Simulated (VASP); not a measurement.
# ScGa3 in VASP: a series of runs, part 2 of 2

VASP 6.6.1. The steps go on from the part before.

### 5 Single point, LDA (equal xx and yy strain of +2 %)

Input file INCAR:

```
SYSTEM = ScGa3
  PREC = Accurate
  ENCUT = 520
  EDIFF = 1E-6
  ISMEAR = -1
  SIGMA = 0.05
  LREAL = .FALSE.
  LASPH = .TRUE.
  NELM = 60
  ALGO = Normal
  ISIF = 2
  LWAVE = .FALSE.
  LCHARG = .FALSE.
  GGA = CA
  NBANDS = 33
```

Input file KPOINTS:

```
Automatic mesh
0
G
  9 9 9
  0 0 0
```

Input file POSCAR:

```
ScGa3
1.0
    4.1769000000      0.0000000000      0.0000000000
    0.0000000000      4.1769000000      0.0000000000
    0.0000000000      0.0000000000      4.0950000000
Sc Ga
1 3
Direct
    0.0000000000      0.0000000000      0.0000000000
    0.0000000000      0.5000000000      0.5000000000
    0.5000000000      0.0000000000      0.5000000000
    0.5000000000      0.5000000000      0.0000000000
```

Command:

```
> cat potpaw_LDA.64/Sc_sv/POTCAR potpaw_LDA.64/Ga_d/POTCAR > POTCAR
> mpirun -np 1 vasp_std > vasp.out
```

Run time: 2.5 min. Hardware: 1 thread of Intel Xeon Platinum 8375C at 2.90GHz (Ice Lake), shared host; peak memory 0.26 GiB.

Results (log left out):

- Free energy: -19.6400 eV
- Pressure: -7.7 GPa
- Band gap on the k mesh: zero (bands 25 and 26 overlap by 3.08 eV)

Stress tensor (GPa, compression positive):
```
-8.41  0.00  0.00
 0.00 -8.41  0.00
 0.00  0.00 -6.38
```

Levels at points of the mesh, in eV from the Fermi level:
| k point | band 21 | band 22 | band 23 | band 24 | band 25 | band 26 | band 27 | band 28 | band 29 | band 30 |
| --- | --- | --- | --- | --- | --- | --- | --- | --- | --- | --- |
| (0.00, 0.00, 0.00) | -3.32 | -3.07 | -1.91 | -1.91 | -1.65 | 1.61 | 1.66 | 1.66 | 2.95 | 3.19 |

Caveat: the cell differs from its parent crystal (equal xx and yy strain of +2 %); the cell stands under tension.

### 6 Single point, LDA (equal xy, yz and zx shear strains of -2 %)

Input file INCAR:

```
SYSTEM = ScGa3
PREC     = Accurate       ! precision mode
ENCUT    = 520            ! plane-wave cutoff, eV
EDIFF    = 1E-7           ! SCF threshold, eV
ISMEAR   = -1             ! smearing method
SIGMA    = 0.05           ! smearing width, eV
LREAL    = .False.        ! projectors in reciprocal space
LASPH    = .True.         ! aspherical terms in the spheres
NELM     = 60             ! most SCF steps
ALGO     = Normal         ! electronic algorithm
ISIF     = 2              ! what is computed and relaxed
LWAVE    = .False.        ! write WAVECAR
LCHARG   = .True.         ! write CHGCAR
LELF     = .True.         ! ELF
LVHAR    = .True.       
NBANDS   = 33             ! bands
```

Input file KPOINTS:

```
Automatic mesh
0
Gamma
  9 9 9
  0 0 0
```

Input file POSCAR:

```
ScGa3
1.0
    4.0950000000     -0.0409500000     -0.0409500000
   -0.0409500000      4.0950000000     -0.0409500000
   -0.0409500000     -0.0409500000      4.0950000000
Sc Ga
1 3
Direct
    0.0000000000      0.0000000000      0.0000000000
    0.0000000000      0.5000000000      0.5000000000
    0.5000000000      0.0000000000      0.5000000000
    0.5000000000      0.5000000000      0.0000000000
```

Potentials or basis: VASP PAW LDA potentials, release 64 (Sc_sv, Ga_d).

Command:

```
> cat potpaw_LDA.64/Sc_sv/POTCAR potpaw_LDA.64/Ga_d/POTCAR > POTCAR
> mpirun -np 1 vasp_std > vasp.out
```

OUTCAR:

```text
SYSTEM = ScGa3
   PREC = Accurate
   ENCUT = 520
   EDIFF = 1E-7
   ISMEAR = -1
   LREAL = .False.
   LASPH = .True.
   NELM = 60
   ISIF = 2

 ion  position               nearest neighbor table
   1  0.000  0.000  0.000-   2 2.87   3 2.87   4 2.87   2 2.87   3 2.87   4 2.87   4 2.92   2 2.92
                             3 2.92   4 2.92   3 2.92   2 2.92
   2  0.000  0.500  0.500-   1 2.87   3 2.87   4 2.87   1 2.87   4 2.87   3 2.87   1 2.92   1 2.92

   3  0.500  0.000  0.500-   1 2.87   2 2.87   4 2.87   4 2.87   1 2.87   2 2.87   1 2.92   1 2.92

   4  0.500  0.500  0.000-   1 2.87   2 2.87   3 2.87   3 2.87   2 2.87   1 2.87   1 2.92   1 2.92

  LATTYP: Found a trigonal (rhomboedric) cell.
 ALAT       =     4.0954094795
 COS(alpha) =    -0.0198960208

  Lattice vectors:

 A1 = (   4.0950000000,  -0.0409500000,  -0.0409500000)
 A2 = (  -0.0409500000,   4.0950000000,  -0.0409500000)
 A3 = (  -0.0409500000,  -0.0409500000,   4.0950000000)

Analysis of symmetry for initial positions (statically):
=====================================================================
 Subroutine PRICEL returns:
[... 174 lines left out ...]
 E-fermi :   6.1893     XC(G=0): -11.8073

 val. band max:        6.1754523908   @ k =  -0.2222  -0.2222   0.1111
 cond. band min:       6.2192424736   @ k =   0.2222   0.2222   0.1111
 fundamental gap:      0.0437900827
 Fermi energy:         6.1893292801

 k-point     1 :       0.0000    0.0000    0.0000
  band No.  band energies     occupation
      1     -42.5425      2.00000
      2     -21.5690      2.00000
      3     -21.5690      2.00000
      4     -21.5504      2.00000
      5      -9.0287      2.00000
      6      -9.0079      2.00000
[... 853 lines left out ...]
     32      10.8050      0.00000
     33      12.0093      0.00000

 [... further k-points ...]

------------------------ aborting loop because EDIFF is reached ----------------------------------------

  FORCE on cell =-STRESS in cart. coord.  units (eV):
  Direction    XX          YY          ZZ          XY          YZ          ZX
  --------------------------------------------------------------------------------------
  -------------------------------------------------------------------------------------
  Total       -2.2270345     -2.2270345     -2.2270345      0.3119679      0.3119679      0.3119679
  in kB      -51.9764940    -51.9764940    -51.9764940      7.2809825      7.2809825      7.2809825
  external PRESSURE =     -51.9764940 kB  Pullay stress =       0.0000000 kB

 VOLUME and BASIS-vectors are now :
 -----------------------------------------------------------------------------
  energy-cutoff  :      520.00
  volume of cell :       68.65
      direct lattice vectors                 reciprocal lattice vectors
     4.095000000 -0.040950000 -0.040950000     0.244249588  0.002467168  0.002467168
    -0.040950000  4.095000000 -0.040950000     0.002467168  0.244249588  0.002467168
    -0.040950000 -0.040950000  4.095000000     0.002467168  0.002467168  0.244249588

 POSITION                                       TOTAL-FORCE (eV/Angst)
 -----------------------------------------------------------------------------------
      0.00000      0.00000      0.00000         0.000000     -0.000000     -0.000000
     -0.04095      2.02703      2.02703        -0.000000      0.000000      0.000000
      2.02703     -0.04095      2.02703        -0.000000      0.000000     -0.000000
      2.02703      2.02703     -0.04095         0.000000     -0.000000     -0.000000
 -----------------------------------------------------------------------------------
    total drift:                                0.000000      0.000000     -0.000000

  FREE ENERGIE OF THE ION-ELECTRON SYSTEM (eV)
  ---------------------------------------------------
  free  energy   TOTEN  =       -19.7496914018 eV

  energy  without entropy=      -19.7389178622  energy(sigma->0) =      -19.74430463
```

stdout:

```text
POSCAR found type information on POSCAR ScGa
 POSCAR found :  2 types and       4 ions
 scaLAPACK will be used
 LDA part: xc-table for (Slater(with rela. corr.)+CA(PZ))
 , standard interpolation
 POSCAR, INCAR and KPOINTS ok, starting setup
 FFT: planning ... GRIDC
 FFT: planning ... GRID_SOFT
 FFT: planning ... GRID
 WAVECAR not read
 entering main loop
```

It took 2.9 min on 1 thread of Intel Xeon Platinum 8375C at 2.90GHz (Ice Lake), shared host; peak memory 0.27 GiB.

What came out:

| Quantity | Value |
| --- | --- |
| Free energy | -19.7497 eV |
| Pressure | -5.2 GPa |
| Band gap on the k mesh | zero (bands 25 and 26 overlap by 3.02 eV) |

Levels at points of the mesh, in eV from the Fermi level:
| k point | band 22 | band 23 | band 24 | band 25 | band 26 | band 27 | band 28 | band 29 |
| --- | --- | --- | --- | --- | --- | --- | --- | --- |
| (0.00, 0.00, 0.00) | -3.21 | -1.97 | -1.97 | -1.80 | 1.69 | 1.69 | 1.69 | 3.12 |

Caveat: the cell differs from its parent crystal (equal xy, yz and zx shear strains of -2 %); the cell stands under tension.

### 7 Overview

| cell | gap on the mesh (eV) | pressure (GPa) |
| --- | --- | --- |
| a = 4.013, b = 4.013, c = 4.095 Å, 4 atoms | none | -2.3 |
| a = 4.054, b = 4.054, c = 4.095 Å, 4 atoms | none | -3.8 |
| a = 4.136, b = 4.136, c = 4.095 Å, 4 atoms | none | -6.5 |
| a = 4.177, b = 4.177, c = 4.095 Å, 4 atoms | none | -7.7 |
| a = 4.095 Å, angles 91.1°, 4 atoms | none | -5.2 |

Alike in all rows: task single point; level LDA; potentials or basis VASP PAW LDA potentials, release 64 (Sc_sv, Ga_d); no spin polarisation; k mesh 9 × 9 × 9; cutoff (eV) 520; smearing fermi-dirac 0.05 eV.

Caveats: the cell stands under tension (at least some runs).

Total energies depend on the potentials used, so only differences within one code and one set of settings carry meaning.

The gap in the log of VASP goes by the Fermi energy; the results here count the filled bands.